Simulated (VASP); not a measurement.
# Al16HNO23 (a cell with a defect) (N_O-H) in VASP: electric field gradients with PBE

Aim: the electric field gradients of Al16HNO23 (a cell with a defect) (N_O-H) with PBE.

Program: VASP 6.6.1. These are calculated values, not measurements. Logs are shortened: lines on timing, memory, paths and dates and some standing lists are left out, and cuts for length are marked.

### 1 The cell of the first run

The cell holds a defect, 41 atoms: a = 5.181 Å, b = 10.361 Å, c = 10.361 Å, α = 55.29°, β = 55.29°, γ = 55.29°.

### 2 Electric field gradients, PBE, collinear spin, ferromagnetic start

INCAR reads:

```
SYSTEM = Al16HNO23
  PREC = Accurate
  ENCUT = 520
  EDIFF = 1E-8
  ISMEAR = 0
  SIGMA = 0.01
  LREAL = Auto
  LASPH = .TRUE.
  NELM = 150
  ALGO = Normal
  ISIF = 2
  LWAVE = .FALSE.
  LCHARG = .FALSE.
  ISPIN = 2
  MAGMOM = 0.01 0.01 0.01 0.01 0.01 0.01 0.01 0.01 0.01 0.01 0.01 0.01 0.01 0.01 0.01 0.01 0.02 0.01 0.02 0.02 0.01 0.01 0.02 0.02 0.02 0.01 0.01 0.01 0.01 0.02 0.01 0.01 0.02 0.01 0.01 0.02 0.01 0.01 0.01 0.01 0
  LORBIT = 11
  NUPDOWN = 1.0
  GGA = PE
  LEFG = .TRUE.
  NELECT = 193.0
  NBANDS = 126
```

KPOINTS reads:

```
Automatic mesh
0
Gamma
  1 1 1
  0.25 0.25 0.25
```

POSCAR reads:

```
Al16HNO23
1.0
    2.4039417622      1.3879164235      4.3742070937
   -4.8078835245      2.7758328471      8.7484141875
    0.0000000000     -5.5516656942      8.7484141875
Al O N H
16 23 1 1
Direct
    0.6456059594      0.3274589435      0.3249057256
    0.8591721587      0.4285223034      0.4236318428
    0.1496379292      0.0766127395      0.0748745539
    0.3501115021      0.1793019950      0.1781281994
    0.6607847765      0.3251261876      0.8314216535
    0.8525071434      0.4318962162      0.9296128772
    0.1446133964      0.0751338529      0.5754317506
    0.3518326601      0.1764860798      0.6752869374
    0.6421586347      0.8265814082      0.3256806849
    0.8464776975      0.9320305581      0.4254332036
    0.1453394847      0.5782018280      0.0749136140
    0.3496005012      0.6805115669      0.1765395021
    0.6448453832      0.8280052975      0.8252234071
    0.8516539008      0.9292742021      0.9270838997
    0.1394244389      0.5848015910      0.5678919546
    0.3458016843      0.6738957451      0.6811552338
    0.4416221281      0.0306608958      0.3761045845
    0.9424882416      0.1288983700      0.2782653653
    0.0551387115      0.3785937680      0.2231314744
    0.7513138175      0.2253398770      0.0307844638
    0.2536769234      0.2780332376      0.4719406889
    0.5538427207      0.4759699217      0.1269126694
    0.4437063245      0.0317627481      0.8752132646
    0.9460875435      0.1265692077      0.7805983563
    0.0591387928      0.3781618356      0.7229419330
    0.7502222451      0.2224807896      0.5275607090
    0.2523023672      0.2816536099      0.9742355618
    0.4398426317      0.5315079578      0.3738509121
    0.9417246644      0.6290167768      0.2776523815
    0.0523630463      0.8788122334      0.2232146694
    0.7478484688      0.7259651791      0.0289220166
    0.2412684865      0.7832567356      0.4719298106
    0.5543168804      0.9754811790      0.1259682038
    0.4446173299      0.5312366971      0.8788933262
    0.9359896568      0.6304170377      0.7799429662
    0.0545315277      0.8767127864      0.7236906378
    0.7405671326      0.7242160684      0.5289867873
    0.2479625530      0.7816041314      0.9735531238
    0.5538025625      0.9735832627      0.6262176884
    0.5567289641      0.4662204933      0.6291816815
    0.4527450279      0.3771586850      0.6874866838
```

Potentials or basis: VASP PAW PBE potentials, release 64 (Al, O, N, H).

On the command line:

```bash
cat potpaw_PBE.64/Al/POTCAR potpaw_PBE.64/O/POTCAR potpaw_PBE.64/N/POTCAR potpaw_PBE.64/H/POTCAR > POTCAR
mpirun -np 1 vasp_std > vasp.out
```

OUTCAR:

```text
SYSTEM = Al16HNO23
   PREC = Accurate
   ENCUT = 520
   EDIFF = 1E-8
   ISMEAR = 0
   LREAL = Auto
   LASPH = .TRUE.
   NELM = 150
   ISIF = 2
   ISPIN = 2
   LORBIT = 11
   NUPDOWN = 1.0
   GGA = PE
   NELECT = 193.0

 ion  position               nearest neighbor table
   1  0.646  0.327  0.325-  21 1.87  22 1.87  18 1.87  28 1.98  26 1.98  19 2.00   2 2.68   8 2.81
                             4 2.82  12 2.83   2 3.22   6 3.22  10 3.24
   2  0.859  0.429  0.424-  29 1.87  21 1.87  40 1.90  19 1.96  26 2.02  28 2.03   1 2.68  11 2.79
                             7 2.83  15 2.88   1 3.22   9 3.25   5 3.35
   3  0.150  0.077  0.075-  20 1.87  23 1.88  30 1.88  33 1.98  18 1.99  27 2.00   4 2.68  10 2.81
                            14 2.81   6 2.84  12 3.24   4 3.27   8 3.28
   4  0.350  0.179  0.178-  17 1.87  19 1.87  20 1.89  27 1.97  18 1.99  33 1.99   3 2.68   5 2.79
                             1 2.82   9 2.82   7 3.24  11 3.26   3 3.27
   5  0.661  0.325  0.831-  24 1.89  27 1.91  20 1.92  40 1.93  25 1.94  34 1.98  41 1.98   6 2.63
                             8 2.79   4 2.79  16 2.81  14 3.26   6 3.31   2 3.35
   6  0.853  0.432  0.930-  22 1.85  35 1.85  27 1.88  34 1.99  20 2.01  25 2.03   5 2.63  11 2.82
                             3 2.84  15 2.89   1 3.22  13 3.23   5 3.31
   7  0.145  0.075  0.575-  36 1.87  26 1.87  17 1.87  39 1.99  21 2.00  24 2.01   8 2.67  10 2.81
                            14 2.81   2 2.83   4 3.24   8 3.24  16 3.28
   8  0.352  0.176  0.675-  26 1.88  23 1.88  25 1.90  24 1.96  39 1.97  21 1.97   7 2.67   5 2.79
                            13 2.79   1 2.81   7 3.24   3 3.28  15 3.33
   9  0.642  0.827  0.326-  33 1.87  29 1.87  32 1.87  37 1.97  17 1.99  30 2.01  10 2.69   4 2.82
                            12 2.83  16 2.85   2 3.25  10 3.25  14 3.25
  10  0.846  0.932  0.425-  32 1.86  18 1.87  39 1.87  17 1.97  30 1.98  37 2.03   9 2.69  15 2.78
                             7 2.81   3 2.81   1 3.24   9 3.25  13 3.27
  11  0.145  0.578  0.075-  34 1.86  31 1.87  19 1.88  29 1.98  38 1.99  22 2.00  12 2.68   2 2.79
                            14 2.81   6 2.82  16 3.23  12 3.25   4 3.26
  12  0.350  0.681  0.177-  28 1.86  30 1.87  31 1.87  38 1.98  22 1.99  29 1.99  11 2.68  13 2.81
                             1 2.83   9 2.83  15 3.20   3 3.24  11 3.25
  13  0.645  0.828  0.825-  35 1.86  39 1.87  38 1.87  23 1.98  36 1.98  31 1.99  14 2.68   8 2.79
                            16 2.81  12 2.81   6 3.23  14 3.24  10 3.27
  14  0.852  0.929  0.927-  24 1.87  38 1.87  33 1.88  31 1.99  23 1.99  36 1.99  13 2.68  11 2.81
                             3 2.81   7 2.81  13 3.24   9 3.25   5 3.26
  15  0.139  0.585  0.568-  37 1.85  28 1.87  25 1.92  32 1.95  41 2.02  35 2.03  40 2.06  16 2.68
                            10 2.78   2 2.88   6 2.89  12 3.20  16 3.25   8 3.33
  16  0.346  0.674  0.681-  34 1.88  37 1.88  36 1.89  35 1.96  40 2.02  32 2.03  15 2.68  13 2.81
                             5 2.81   9 2.85  11 3.23  15 3.25   7 3.28
  17  0.442  0.031  0.376-   4 1.87   7 1.87  10 1.97   9 1.99
  18  0.942  0.129  0.278-  10 1.87   1 1.87   3 1.99   4 1.99
  19  0.055  0.379  0.223-   4 1.87  11 1.88   2 1.96   1 2.00
  20  0.751  0.225  0.031-   3 1.87   4 1.89   5 1.92   6 2.01
  21  0.254  0.278  0.472-   1 1.87   2 1.87   8 1.97   7 2.00
  22  0.554  0.476  0.127-   6 1.85   1 1.87  12 1.99  11 2.00
[... 15 lines left out ...]
  38  0.248  0.782  0.974-  14 1.87  13 1.87  12 1.98  11 1.99
  39  0.554  0.974  0.626-  10 1.87  13 1.87   8 1.97   7 1.99
  40  0.557  0.466  0.629-  41 1.03   2 1.90   5 1.93  16 2.02  15 2.06
  41  0.453  0.377  0.687-  40 1.03   5 1.98  15 2.02

  LATTYP: Found a base centered monoclinic cell.
 ALAT       =    14.1357249094
 B/A-ratio  =     0.6802457681
 C/A-ratio  =     0.3664920514
 COS(beta)  =    -0.1016821369

  Lattice vectors:

 A1 = (   7.2118252867,  -1.3879164236,  -4.3742070938)
 A2 = (   2.4039417622,   6.9395821177,  -4.3742070938)
 A3 = (   2.4039417622,   1.3879164235,   4.3742070937)

Analysis of symmetry for initial positions (statically):
=====================================================================
 Subroutine PRICEL returns:
 Original cell was already a primitive cell.

 Routine SETGRP: Setting up the symmetry group for a
 base centered monoclinic supercell.

 Subroutine GETGRP returns: Found  1 space group operations
 (whereof  1 operations were pure point group operations)
 out of a pool of  4 trial point group operations.

The static configuration has the point symmetry C_1 .

Analysis of symmetry for dynamics (positions and initial velocities):
=====================================================================
 Subroutine PRICEL returns:
 Original cell was already a primitive cell.

 Routine SETGRP: Setting up the symmetry group for a
 base centered monoclinic supercell.
[... 232 lines left out ...]
  band No.  band energies     occupation
      1     -12.9903      1.00000
      2     -12.0261      1.00000
      3     -11.9845      1.00000
      4     -11.9692      1.00000
      5     -11.9364      1.00000
      6     -11.8551      1.00000
[... 100 lines left out ...]
    107      15.5565      0.00000
    108      15.7324      0.00000
 Fermi energy:         6.2838779432

 spin component 2

 k-point     1 :       0.2500    0.2500    0.2500
  band No.  band energies     occupation
      1     -12.9574      1.00000
      2     -11.9955      1.00000
      3     -11.9548      1.00000
      4     -11.9385      1.00000
      5     -11.9068      1.00000
      6     -11.8242      1.00000
[... 100 lines left out ...]
    107      15.6561      0.00000
    108      15.8141      0.00000
 [bands above 108 left out]

------------------------ aborting loop because EDIFF is reached ----------------------------------------

  FORCE on cell =-STRESS in cart. coord.  units (eV):
  Direction    XX          YY          ZZ          XY          YZ          ZX
  --------------------------------------------------------------------------------------
  -------------------------------------------------------------------------------------
  Total       28.6910386     27.9354570     26.9792668     -0.1627261     -2.0227360      1.4171990
  in kB      131.2378216    127.7816595    123.4078784     -0.7443375     -9.2523476      6.4825156
  external PRESSURE =     127.4757865 kB  Pullay stress =       0.0000000 kB

 VOLUME and BASIS-vectors are now :
 -----------------------------------------------------------------------------
  energy-cutoff  :      520.00
  volume of cell :      350.27
      direct lattice vectors                 reciprocal lattice vectors
     2.403941762  1.387916424  4.374207094     0.207991728  0.120084080  0.076204287
    -4.807883525  2.775832847  8.748414187    -0.103995864  0.060042040  0.038102144
     0.000000000 -5.551665694  8.748414187    -0.000000000 -0.120084080  0.038102144

 POSITION                                       TOTAL-FORCE (eV/Angst)
 -----------------------------------------------------------------------------------
     -0.02239      0.00125      8.53117         0.001288      0.000035     -0.006603
      0.00511      0.03010     11.21319        -0.004026     -0.011011      0.012533
     -0.00862      0.00467      1.97982        -0.004287      0.002311     -0.004018
     -0.02042     -0.00527      4.65841         0.000916      0.002638      0.006558
      0.02532     -2.79617     13.00837        -0.009073      0.010027     -0.011801
     -0.02713     -2.77882     15.64009        -0.002570      0.003478      0.005104
[... 33 lines left out ...]
     -0.90319     -1.42616     12.01828        -0.010511      0.024289      0.019912
     -0.72496     -2.14139     11.29436         0.004996     -0.022350     -0.023467
 -----------------------------------------------------------------------------------
    total drift:                               -0.009598     -0.002055      0.028490

  FREE ENERGIE OF THE ION-ELECTRON SYSTEM (eV)
  ---------------------------------------------------
  free  energy   TOTEN  =      -289.5487609691 eV

  energy  without entropy=     -289.5487609691  energy(sigma->0) =     -289.54876097

 Electric field gradients (V/A^2)
---------------------------------------------------------------------
 ion       V_xx      V_yy      V_zz      V_xy      V_xz      V_yz
---------------------------------------------------------------------
   1      -2.728    -3.084     5.813     1.008     0.107     0.324
   2       0.927   -11.707    10.780    -9.385     6.731    11.503
   3      -3.657    -1.703     5.360    -0.879    -1.370     0.794
   4      -2.789    -2.357     5.146     2.083    -0.701     2.172
   5       2.482    -3.922     1.440     5.369    -5.715     7.654
   6      -3.617    -4.855     8.472     0.048    -0.086    -0.634
[... 33 lines left out ...]
  40     -25.769    15.059    10.711   -15.789    -8.781    30.521
  41     -14.344     6.636     7.708    -6.945    -4.539    21.578
---------------------------------------------------------------------

 Electric field gradients after diagonalization (V/A^2)
 (convention: |V_zz| > |V_xx| > |V_yy|)
----------------------------------------------------------------------
 ion       V_xx      V_yy      V_zz     asymmetry (V_yy - V_xx)/ V_zz
----------------------------------------------------------------------
   1      -3.934    -1.893     5.827       0.350
   2      16.198     5.901   -22.099       0.466
   3      -4.105    -1.572     5.678       0.446
   4      -5.060    -0.671     5.731       0.766
   5       8.008     5.149   -13.158       0.217
   6      -4.887    -3.617     8.503       0.149
[... 33 lines left out ...]
  40     -31.270   -16.416    47.687       0.311
  41     -17.021   -13.210    30.231       0.126
----------------------------------------------------------------------

           NMR quadrupolar parameters

 Cq : quadrupolar parameter    Cq=e*Q*V_zz/h
 eta: asymmetry parameters     (V_yy - V_xx)/ V_zz
 Q  : nuclear electric quadrupole moment in mb (millibarn)
----------------------------------------------------------------------
 ion       Cq(MHz)       eta       Q (mb)
----------------------------------------------------------------------
   1       0.014       0.350       1.000
   2      -0.053       0.466       1.000
   3       0.014       0.446       1.000
   4       0.014       0.766       1.000
   5      -0.032       0.217       1.000
   6       0.021       0.149       1.000
[... 33 lines left out ...]
  40       0.115       0.311       1.000
  41       0.073       0.126       1.000
----------------------------------------------------------------------

 total charge

# of ion       s       p       d       tot
------------------------------------------
    1        0.320   0.393   0.000   0.714
    2        0.328   0.404   0.000   0.732
    3        0.321   0.389   0.000   0.710
    4        0.322   0.389   0.000   0.711
    5        0.324   0.409   0.000   0.732
    6        0.324   0.390   0.000   0.714
[... 33 lines left out ...]
   40        1.242   2.732   0.000   3.974
   41        0.629   0.103   0.000   0.731
--------------------------------------------------
tot         42.837  92.500   0.000 135.337

 magnetization (x)

# of ion       s       p       d       tot
------------------------------------------
    1        0.013   0.001   0.000   0.014
    2        0.009   0.001   0.000   0.011
    3        0.014   0.001   0.000   0.016
    4        0.016   0.002   0.000   0.017
    5        0.008   0.001   0.000   0.009
    6        0.016   0.002   0.000   0.017
[... 33 lines left out ...]
   40        0.012   0.005   0.000   0.016
   41        0.001   0.002   0.000   0.002
--------------------------------------------------
tot          0.477   0.082   0.000   0.559
```

Wall time 6 min (1 thread of AMD EPYC 7R43 (Zen 3), shared host); peak memory 0.73 GiB.

What came out:

| Quantity | Value |
| --- | --- |
| Free energy | -289.5488 eV |
| Largest force | 0.033 eV/Å |
| Net moment | 1.00 μB per cell |
| Valence electrons inside the program's atomic spheres | Al 0.71, 0.73, 0.72; O 5.19, 5.18, 5.17; N 3.97; H 0.73 |

Forces in eV/Å, atoms in the order of the input:
```
Al   0.001  0.000 -0.007
Al  -0.004 -0.011  0.013
Al  -0.004  0.002 -0.004
Al   0.001  0.003  0.007
Al  -0.009  0.010 -0.012
Al  -0.003  0.003  0.005
Al  -0.001  0.000 -0.007
Al  -0.001 -0.001  0.003
Al   0.001 -0.001 -0.009
Al  -0.001  0.000  0.004
Al   0.001  0.001 -0.006
Al   0.005  0.003  0.006
Al   0.004 -0.001 -0.009
Al   0.005  0.000  0.006
Al   0.010 -0.007  0.005
Al   0.020 -0.001 -0.008
O    0.000 -0.003  0.003
O   -0.002 -0.004  0.002
O    0.002  0.002  0.002
O    0.005 -0.004  0.002
O   -0.001  0.005 -0.003
O    0.003 -0.002  0.001
O   -0.002 -0.001  0.001
O   -0.001 -0.004 -0.002
O   -0.001  0.004  0.002
O    0.001  0.000  0.004
O    0.003  0.005 -0.002
O   -0.002 -0.001 -0.004
O   -0.003 -0.002  0.004
O    0.000 -0.001  0.001
O   -0.001 -0.001  0.001
O   -0.007  0.006 -0.001
O    0.001 -0.001  0.001
O   -0.006 -0.006  0.002
O   -0.004 -0.001  0.003
O    0.000  0.002  0.003
O   -0.003  0.001 -0.003
O   -0.002  0.000  0.001
O    0.001  0.002 -0.001
N   -0.011  0.024  0.020
H    0.005 -0.022 -0.023
```

Electric field gradients, principal values (V/Å²):
```csv
atom,least,middle,greatest (by size)
1 Al,-1.893,-3.934,5.827
2 Al,5.901,16.198,-22.099
3 Al,-1.572,-4.105,5.678
4 Al,-0.671,-5.060,5.731
5 Al,5.149,8.008,-13.158
6 Al,-3.617,-4.887,8.503
7 Al,-2.277,-4.215,6.492
8 Al,0.125,3.830,-3.955
9 Al,-2.138,-3.990,6.128
10 Al,-2.399,-5.148,7.548
11 Al,-0.785,-5.850,6.635
12 Al,-1.457,-5.143,6.600
13 Al,-1.653,-3.785,5.438
14 Al,-2.280,-3.284,5.564
15 Al,3.910,7.382,-11.292
16 Al,-1.000,-5.872,6.872
17 O,8.058,29.443,-37.501
18 O,9.701,30.275,-39.976
19 O,8.368,30.157,-38.524
20 O,9.896,27.655,-37.551
21 O,13.775,26.663,-40.439
22 O,11.444,25.120,-36.564
23 O,7.711,31.573,-39.284
24 O,11.000,31.440,-42.440
25 O,10.817,29.645,-40.462
26 O,12.078,29.228,-41.306
27 O,6.679,30.307,-36.986
28 O,13.908,22.918,-36.826
29 O,8.171,30.737,-38.908
30 O,10.953,29.924,-40.876
31 O,8.705,28.816,-37.521
32 O,6.920,30.852,-37.772
33 O,8.424,29.689,-38.113
34 O,15.242,24.437,-39.678
35 O,6.261,27.469,-33.730
36 O,7.314,31.357,-38.671
37 O,9.414,29.205,-38.619
38 O,9.931,29.019,-38.950
39 O,7.082,32.230,-39.312
40 N,-16.416,-31.270,47.687
41 H,-13.210,-17.021,30.231
```

Caveat: the k points lie up to 1.58 Å⁻¹ apart; the cell carries a net charge on a neutralising background, which shifts energy and pressure; the cell is charged against a uniform background, so pressure and absolute levels hang on convention; without QUAD_EFG the Cq values of the log hold for a quadrupole moment of 1 mb, not for the nuclei; the total moment is fixed, so each spin has its own Fermi level.
